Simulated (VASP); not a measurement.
A run of VASP 6.6.1:

Contents of INCAR:

```
ALGO = Normal
EDIFF = 1E-6
ENCUT = 600
GGA = PE
GGA_COMPAT = False
ISIF = 2
ISMEAR = 0
IVDW = 12
LASPH = True
LCHARG = True
LELF = True
LREAL = False
LVHAR = True
LWAVE = False
NBANDS = 16
NELM = 120
PREC = Accurate
SIGMA = 0.1
```

The input KPOINTS:

```
k-points
0
Gamma
  6 6 4
```

POSCAR

```
SiC
1.0
    3.0800000000      0.0000000000      0.0000000000
   -1.5400000000      2.6673582000      0.0000000000
    0.0000000000      0.0000000000      5.0500000000
Si C
2 2
Direct
    0.3333333000      0.6666667000      0.0000000000
    0.6666667000      0.3333333000      0.5000000000
    0.3333333000      0.6666667000      0.3770000000
    0.6666667000      0.3333333000      0.8770000000
```

Potentials or basis: VASP PAW PBE potentials, release 64 (Si, C).

Command:

```console
$ cat potpaw_PBE.64/Si/POTCAR potpaw_PBE.64/C/POTCAR > POTCAR
$ mpirun -np 1 vasp_std > vasp.out
```

Hardware: 1 thread of Intel Xeon 8481C, with other jobs on the host.

Question: Estimate the wall time of this run.

Answer: Run time: 19 s on 1 thread of Intel Xeon 8481C, with other jobs on the host, peak memory 0.18 GiB. Counts: scf iterations 13, k points 21.
